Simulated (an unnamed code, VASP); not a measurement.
**Two plane-wave programs on ZrSn3O8**

Contents of POSCAR:

```
ZrSn3O8
1.0
    3.3797420291     -3.3960895655      0.0000000000
    3.3797420291      3.3960895655      0.0000000000
    0.0000000000      0.0000000000      6.4349647081
Sn O Zr
3 8 1
Direct
    0.5000000000      0.5000000000      0.2484220048
    0.0000000000      0.0000000000      0.0000000000
    0.5000000000      0.5000000000      0.7515779952
    0.1957696808      0.1957696808      0.2469728538
    0.8042303192      0.8042303192      0.2469728538
    0.6953475795      0.3046524205      0.0000000000
    0.3046524205      0.6953475795      0.0000000000
    0.1957696808      0.1957696808      0.7530271462
    0.8042303192      0.8042303192      0.7530271462
    0.6914936858      0.3085063142      0.5000000000
    0.3085063142      0.6914936858      0.5000000000
    0.0000000000      0.0000000000      0.5000000000
```

File INCAR.step1:

```
  PREC = Accurate
  ENCUT = 520
  ISMEAR = 0
  SIGMA = 0.01
  LREAL = False
  LASPH = True
  NELM = 80
  NBANDS = 63
  GGA = PE
  ALGO = Normal
  EDIFF = 1E-4
  LWAVE = True
  LCHARG = False
```

The input INCAR.step2:

```
  PREC = Accurate
  ENCUT = 520
  EDIFF = 1E-7
  ISMEAR = 0
  SIGMA = 0.01
  LREAL = False
  LASPH = True
  NELM = 80
  ALGO = Normal
  ISIF = 2
  LWAVE = False
  LCHARG = False
  METAGGA = R2SCAN
  LMIXTAU = True
  NBANDS = 63
  ISTART = 1
```

KPOINTS

```
regular mesh
0
Gamma
  6 6 4
```

Input for the unnamed code:

```yaml
crystal:
  lattice:
    - [3.3797420291, -3.3960895655, 0.0]
    - [3.3797420291, 3.3960895655, 0.0]
    - [0.0, 0.0, 6.4349647081]
  atoms:
    - { symbol: Sn, position: [0.5, 0.5, 0.2484220048] }
    - { symbol: Sn, position: [0.0, 0.0, 0.0] }
    - { symbol: O, position: [0.1957696808, 0.1957696808, 0.2469728538] }
    - { symbol: O, position: [0.8042303192, 0.8042303192, 0.2469728538] }
    - { symbol: O, position: [0.6953475795, 0.3046524205, 0.0] }
    - { symbol: O, position: [0.3046524205, 0.6953475795, 0.0] }
    - { symbol: Sn, position: [0.5, 0.5, 0.7515779952] }
    - { symbol: Zr, position: [0.0, 0.0, 0.5] }
    - { symbol: O, position: [0.1957696808, 0.1957696808, 0.7530271462] }
    - { symbol: O, position: [0.8042303192, 0.8042303192, 0.7530271462] }
    - { symbol: O, position: [0.6914936858, 0.3085063142, 0.5] }
    - { symbol: O, position: [0.3085063142, 0.6914936858, 0.5] }
kpoints:
  mp_grid: { grid: [6, 6, 4] }
  band_path:
    path:
      - [0.0, 0.0, 0.0]
      - [-0.5, 0.5, 0.0]
      - [-0.4975989751, 0.5024010249, 0.0]
      - [0.4975989751, 0.4975989751, 0.0]
      - [0.0, 0.0, 0.5]
      - [0.4975989751, 0.4975989751, 0.5]
      - [-0.4975989751, 0.5024010249, 0.5]
      - [-0.5, 0.5, 0.5]
      - [0.0, 0.5, 0.0]
    npoints: 1
hamiltonian:
  xc: r2scan
scf:
  occupations: { method: fixed }
  n_extra_bands: 7
output:
  forces: true
  stress: true
  eigenvalues: true
```

Alike in both runs: task single point; functional r2SCAN; k mesh 6 × 6 × 4; no spin polarisation.

|  | VASP | unnamed code |
| --- | --- | --- |
| version | VASP 6.6.1 | unnamed code |
| potentials or method | VASP PAW PBE potentials, release 64 (Sn_d, O, Zr_sv) | plane waves, PAW |
| plane-wave cutoff (eV) | 520 | 500 |
| occupations | gaussian, width 0.01 eV | fixed |
| valence electrons in the cell | 102 | 102 |

The unnamed code gave:

| Property | Result |
| --- | --- |
| gap on the k mesh at the Fermi level (eV) | 2.73 |
| pressure (GPa) | 0.0 |
| rms of the force components (eV/Å) | 0.000 |

**Question.** Which values does VASP return?

**Answer.** gap on the k mesh at the Fermi level (eV): 2.75; pressure (GPa): 0.9; rms of the force components (eV/Å): 0.018.

VASP's potentials were made for PBE, not for r2SCAN.

How long it took:

- unnamed code: 14 s of wall time on 1 NVIDIA H100 GPU, with 2 threads of an AMD EPYC 7R13 (Zen 3).

Each time is that of a single run on a shared host, so it is rough. A time includes anything else that the run computed. The unnamed code was a development build. These times show the scale of the cost.
